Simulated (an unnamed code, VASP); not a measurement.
Na2S in VASP and in the unnamed code

The input INCAR:

```
SYSTEM = Na2S
PREC     = Accurate       ! precision mode
ENCUT    = 1130           ! plane-wave cutoff, eV
EDIFF    = 1E-6           ! SCF threshold, eV
ISMEAR   = 0              ! smearing method
SIGMA    = 0.5            ! smearing width, eV
LREAL    = .False.        ! projectors in reciprocal space
LASPH    = .True.         ! aspherical terms in the spheres
NELM     = 120            ! most SCF steps
ALGO     = Normal         ! electronic algorithm
ISIF     = 2              ! what is computed and relaxed
LWAVE    = .False.        ! write WAVECAR
LCHARG   = .False.        ! write CHGCAR
GGA      = PS             ! functional
NBANDS   = 19             ! bands
GGA_COMPAT= .False.
```

The input KPOINTS:

```
Automatic mesh
0
Gamma
  6 6 6
  0 0 0
```

File POSCAR:

```
Na2S
1.0
    0.0000000000      3.2554324741      3.2554324741
    3.2554324741      0.0000000000      3.2554324741
    3.2554324741      3.2554324741      0.0000000000
S Na
1 2
Direct
    0.0000000000      0.0000000000      0.0000000000
    0.2500000000      0.2500000000      0.2500000000
    0.7500000000      0.7500000000      0.7500000000
```

Input for the unnamed code:

```yaml
crystal:
  lattice:
    - [0.0, 3.2554324741, 3.2554324741]
    - [3.2554324741, 0.0, 3.2554324741]
    - [3.2554324741, 3.2554324741, 0.0]
  atoms:
    - { symbol: S, position: [0.0, 0.0, 0.0] }
    - { symbol: Na, position: [0.25, 0.25, 0.25] }
    - { symbol: Na, position: [0.75, 0.75, 0.75] }
kpoints:
  mp_grid: { grid: [6, 6, 6] }
hamiltonian:
  xc: pbesol
scf:
  occupations: { method: gaussian, width: 0.5 }
  n_extra_bands: 4
output:
  forces: true
  stress: true
  eigenvalues: true
```

Alike in both runs: task single point; functional PBEsol; k mesh 6 × 6 × 6; occupations gaussian, width 0.5 eV; no spin polarisation.

|  | VASP | unnamed code |
| --- | --- | --- |
| version | VASP 6.6.1 | unnamed code |
| potentials or method | VASP PAW PBE potentials, release 64 (S, Na_sv) | plane waves |
| plane-wave cutoff (eV) | 1130 | 420 |
| valence electrons in the cell | 24 | 24 |

The unnamed code gave:

| Property | Result |
| --- | --- |
| pressure (GPa) | -0.1 |

Estimate VASP's values.

pressure (GPa): -0.3.

VASP's potentials were made for PBE, not for PBEsol.

Cost of the runs:

- unnamed code: 0.51 s of wall time on 4 threads (processor not recorded), started by `dft run input.yaml --threads 4 --pin off --max-ram 3686MiB --backend cpu --events-out ev --progress --plain --runs-dir out`.

Each run was timed once on a shared host, so it is rough. A time includes anything else that the run computed. The unnamed code was a development build.
